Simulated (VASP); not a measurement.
A run of VASP 6.6.1 is set up as follows.

Contents of POSCAR:

```
Te2Mo
1.0
    3.6682019942      0.0000000000      0.0000000000
   -1.8341009971      3.1767561132      0.0000000000
    0.0000000000      0.0000000000     31.5341825584
Mo Te
1 2
Direct
    0.3333333333      0.6666666667      0.2854045759
    0.6666666667      0.3333333333      0.3409950233
    0.6666666667      0.3333333333      0.2298141285
```

Contents of INCAR.step1:

```
SYSTEM = Te2Mo
PREC     = Accurate       ! precision mode
ENCUT    = 520            ! plane-wave cutoff, eV
EDIFF    = 1E-5           ! SCF threshold, eV
ISMEAR   = 0              ! smearing method
SIGMA    = 0.01           ! smearing width, eV
LREAL    = .False.        ! projectors in reciprocal space
LASPH    = .True.         ! aspherical terms in the spheres
NELM     = 60             ! most SCF steps
ALGO     = Normal         ! electronic algorithm
ISIF     = 2              ! what is computed and relaxed
LWAVE    = .True.         ! write WAVECAR
LCHARG   = .False.        ! write CHGCAR
LDIPOL   = .True.       
IDIPOL   = 3            
DIPOL    = 0.5 0.5 0.285
NBANDS   = 20             ! bands
GGA      = PE             ! functional
```

INCAR.step2

```
SYSTEM = Te2Mo
PREC     = Accurate       ! precision mode
ENCUT    = 520            ! plane-wave cutoff, eV
EDIFF    = 1E-7           ! SCF threshold, eV
ISMEAR   = 0              ! smearing method
SIGMA    = 0.01           ! smearing width, eV
LREAL    = .False.        ! projectors in reciprocal space
LASPH    = .True.         ! aspherical terms in the spheres
NELM     = 60             ! most SCF steps
ALGO     = Normal         ! electronic algorithm
ISIF     = 2              ! what is computed and relaxed
LWAVE    = .False.        ! write WAVECAR
LCHARG   = .False.        ! write CHGCAR
LDIPOL   = .True.       
IDIPOL   = 3            
DIPOL    = 0.5 0.5 0.285
GGA      = PE             ! functional
LHFCALC  = .True.         ! exact exchange
HFSCREEN = 0.2079         ! screening, 1/A
PRECFOCK = Normal       
NBANDS   = 20             ! bands
ISTART   = 1
```

File KPOINTS:

```
regular mesh
0
Gamma
  6 6 1
  0 0 0
```

Potentials or basis: VASP PAW PBE potentials, release 64 (Mo_sv, Te).

Launch:

```bash
$ cat potpaw_PBE.64/Mo_sv/POTCAR potpaw_PBE.64/Te/POTCAR > POTCAR
$ cp INCAR.step1 INCAR
$ mpirun -np 1 vasp_std > vasp.out
$ cp INCAR.step2 INCAR
$ mpirun -np 1 vasp_std > vasp.out
```

Question: Estimate the band gap on the k mesh.

Answer: 1.19 eV.

Question: Predict the largest force.

Answer: 0.285 eV/Å.

Forces in eV/Å, atoms in the order of the input:
```
Mo   0.000  0.000  0.000
Te   0.000  0.000 -0.285
Te   0.000  0.000  0.285
```

Caveat: the cell differs from its parent crystal (strain +3.0%); the PAW data sets were made with another functional, which shifts forces and pressure a little; spin-orbit coupling is left out, which moves the levels of the heavy elements.

Timing: the HSE06 single point behind this (3 atoms in its input) took 66 min of wall time on one MPI rank of virtual AMD Turin. The host was shared, so the time is rough.
